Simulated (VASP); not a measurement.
**SiTe3: single point with PBE**

Crystal: SiTe3.

```
Si Te
1.0
     0.00000    4.20832    4.20832
     4.20832    0.00000    4.20832
     4.20832    4.20832    0.00000
Si Te
1 3
Direct
  0.00000 0.00000 0.00000
  0.75000 0.75000 0.75000
  0.50000 0.50000 0.50000
  0.25000 0.25000 0.25000
```

The cell was generated, and may not be a known phase.

```
Program             : VASP 6.6.1
Task                : single point
Functional          : PBE
Potentials or basis : VASP PAW PBE potentials, release 64 (Si, Te)
Cutoff              : 500 eV
k mesh              : 4 × 4 × 4
Occupations         : gaussian, width 0.1 eV
Spin                : no spin polarisation
```

```yaml
Pressure: -8.5 GPa
Band_gap_on_the_k_mesh: zero (bands 11 and 12 overlap by 1.54 eV)
```

Levels at points of the mesh, in eV from the Fermi level:
```
           k point  band 6  band 7  band 8  band 9  band 10  band 11  band 12  band 13  band 14  band 15
(0.00, 0.00, 0.00)   -2.28   -2.28   -2.19   -2.19    -2.19    -1.19    -1.19    -1.19     2.28     2.28
(0.50, 0.00, 0.00)   -2.94   -2.25   -2.25   -2.05    -1.60     0.35     0.35     0.63     1.25     1.25
(0.50, 0.50, 0.00)   -3.91   -1.45   -1.40   -0.39    -0.39     0.02     0.05     0.05     0.94     1.94
```

Wall time 36 s on 1 thread of Intel Xeon 8481C (shared host), peak memory 0.31 GiB.

Caveat: the cell stands under tension; spin-orbit coupling is left out, which moves the levels of the heavy elements.
